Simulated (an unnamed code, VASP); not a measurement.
One calculation of MgSe, two programs

```
Mg Se
1.0
     0.00000    2.90641    2.90641
     2.90641    0.00000    2.90641
     2.90641    2.90641    0.00000
Mg Se
1 1
Cartesian
  0.0000 0.0000 0.0000
  1.4532 1.4532 1.4532
```

Alike in both runs: task single point; functional LDA; k mesh 6 × 6 × 6; no spin polarisation.

|  | VASP | unnamed code |
| --- | --- | --- |
| version | VASP 6.6.1 | unnamed code |
| potentials or method | VASP PAW LDA potentials, release 64 (Mg, Se), cutoff 600 eV | scalar-relativistic, plane waves, PAW |
| occupations | gaussian, width 0.01 eV | fixed |
| valence electrons in the cell | 8 | 26 |

VASP gave:

* gap on the k mesh at the Fermi level (eV): 2.70
* least direct gap on the mesh (eV): 2.70
* pressure (GPa): 1.5

Q: Estimate the unnamed code's values.

A: gap on the k mesh at the Fermi level (eV): 2.68; least direct gap on the mesh (eV): 2.68; pressure (GPa): 1.6.

LDA's correlation is that of Perdew and Zunger in VASP and of Perdew and Wang (1992) in the unnamed code. VASP's potentials hold 8 valence electrons a cell and the unnamed code's 26, so a difference there can come from the potentials and not from the codes.

Cost of the runs:

- unnamed code: 0.82 s of wall time on 4 threads of an Intel Xeon Platinum 8488C (Sapphire Rapids), started by `dft run input.yaml --threads 4 --pin off --max-ram 10240MiB --backend cpu --events-out ev --progress --plain --runs-dir out`.

Each run was timed once on a host shared with other jobs, which can slow it. A time includes anything else that the run computed. The unnamed code was a development build. These times show the scale of the cost.
